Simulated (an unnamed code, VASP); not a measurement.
One calculation of Al16Cu, two programs

```
Al Cu
1.0
     5.63146    0.00000    0.00000
     0.00000    7.96409    0.00000
     0.00000    0.00000   21.32889
Al Cu
16 1
Cartesian
  1.4079 1.9910 4.0000
  1.4079 5.9731 4.0000
  4.2236 1.9910 4.0000
  4.2236 5.9731 4.0000
  0.0000 0.0000 5.4079
  0.0000 3.9820 5.4079
  2.8157 0.0000 5.4079
  2.8157 3.9820 5.4079
  1.4079 1.9910 6.8798
  1.4079 5.9731 6.8798
  4.2236 1.9910 6.8798
  4.2236 5.9731 6.8798
  0.0000 0.0000 8.2289
  0.0000 3.9820 8.2289
  2.8157 0.0000 8.2289
  2.8157 3.9820 8.2289
  0.0000 0.0000 10.7289
```

Alike in both runs: task single point; functional PBE; dispersion D3(BJ); k mesh 5 × 4 × 1; occupations gaussian, width 0.1 eV; no spin polarisation.

```csv
,VASP,unnamed code
version,VASP 6.6.1,unnamed code
potentials or method,"VASP PAW PBE potentials, release 64 (Al, Cu)","scalar-relativistic, plane waves, PAW"
plane-wave cutoff (eV),520,420
valence electrons in the cell,59,67
```

The unnamed code gave:

- gap on the k mesh at the Fermi level (eV): none
- rms of the force components (eV/Å): 0.206

**Question.** What did VASP give for the same quantities?

**Answer.** gap on the k mesh at the Fermi level (eV): none; rms of the force components (eV/Å): 0.204.

Atom by atom the forces differ by 0.003 eV/Å (rms over components). A gap of «none» marks a metal or a gap that the smearing closes. VASP's potentials hold 59 valence electrons a cell and the unnamed code's 67, so a difference there can come from the potentials and not from the codes.

Time and hardware:

- unnamed code: 46 s of wall time on 1 thread of an Arm Neoverse V2, started by `dft run input.yaml --threads 1 --pin off --max-ram 3072MiB --backend cpu --events-out ev --progress --plain --runs-dir out`.

Each time is that of a single run on a shared host, so it is rough. A run may also have computed things that aren't shown. The unnamed code was a development build.
